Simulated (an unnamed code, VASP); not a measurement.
## Two plane-wave programs on NbSnSe4

The input INCAR:

```
PREC = Accurate
ENCUT = 500
EDIFF = 1E-7
ISMEAR = 0
SIGMA = 0.15
LREAL = False
LASPH = True
NELM = 120
ALGO = Normal
ISIF = 3
LWAVE = False
LCHARG = False
GGA = PE
IBRION = 2
NSW = 36
EDIFFG = -0.08
GGA_COMPAT = False
NELMIN = 4
```

File KPOINTS:

```
regular mesh
0
Gamma
  2 2 3
```

The input POSCAR:

```
NbSnSe4
1.0
    4.0163466700     -4.1145741900      0.0000000000
    4.0163466700      4.1145741900      0.0000000000
    0.0000000000      0.0000000000      3.8521902400
Nb Sn Se
1 1 4
Direct
    0.5000000000      0.5000000000      0.5000000000
    0.0000000000      0.0000000000      0.0000000000
    0.6892242400      0.6892242400      0.0000000000
    0.7980482100      0.2019517900      0.5000000000
    0.2019517900      0.7980482100      0.5000000000
    0.3107757600      0.3107757600      0.0000000000
```

Input for the unnamed code:

```yaml
crystal:
  lattice:
    - [4.01634667, -4.11457419, 0.0]
    - [4.01634667, 4.11457419, 0.0]
    - [0.0, 0.0, 3.85219024]
  atoms:
    - { symbol: Nb, position: [0.5, 0.5, 0.5] }
    - { symbol: Sn, position: [0.0, 0.0, 0.0] }
    - { symbol: Se, position: [0.68922424, 0.68922424, 0.0] }
    - { symbol: Se, position: [0.79804821, 0.20195179, 0.5] }
    - { symbol: Se, position: [0.20195179, 0.79804821, 0.5] }
    - { symbol: Se, position: [0.31077576, 0.31077576, 0.0] }
basis:
  ecutwfc: 420
kpoints:
  mp_grid: { grid: [2, 2, 3] }
hamiltonian:
  xc: pbe
scf:
  occupations: { method: gaussian, width: 0.15 }
  lower_state_search: "off"
output:
  forces: true
  stress: true
  eigenvalues: true
relax:
  adjacent_minimum: "off"
  f_tol: 0.08
  max_steps: 16
  cell: { stress_tol: 0.8 }
```

Change from the starting cell: species swapped into the AlSbO4 type (Cmmm, No. 65).

Alike in both runs: task relaxation of cell and atoms; functional PBE; k mesh 2 × 2 × 3; occupations gaussian, width 0.15 eV; no spin polarisation.

|  | VASP | unnamed code |
| --- | --- | --- |
| version | VASP 6.6.1 | unnamed code |
| potentials or method | VASP PAW PBE potentials, release 64 (Nb_sv, Sn_d, Se), cutoff 500 eV | scalar-relativistic, plane waves, PAW |
| valence electrons in the cell | 51 | 91 |

The unnamed code gave:

| Quantity | Value |
| --- | --- |
| gap on the k mesh at the Fermi level, each at its own relaxed structure (eV) | none |
| relaxed volume (Å³/atom) | 27.03 |
| relaxed cell length with the largest relative difference (Å) | 6.441 |

Problem. What did VASP give for the same quantities?

Solution. gap on the k mesh at the Fermi level, each at its own relaxed structure (eV): none; relaxed volume (Å³/atom): 27.11; relaxed cell length with the largest relative difference (Å): 6.448.

A gap of «none» marks a metal or a gap that the smearing closes. VASP's potentials hold 51 valence electrons a cell and the unnamed code's 91, so a difference there can come from the potentials and not from the codes.

The k mesh is coarse, so the values compare programs but aren't converged. Noted on VASP's run: the volume moved by over 15 %.

Cost of the runs:

- unnamed code: 30 s of wall time on 1 thread of an Arm Neoverse V1, started by `dft run input.yaml --threads 1 --pin off --max-ram 2560MiB --backend cpu --events-out ev --progress --plain --runs-dir out`.

Each run was timed once on a shared host, so it is rough. The unnamed code's time covers its whole relaxation, of 8 steps. The unnamed code was a development build.
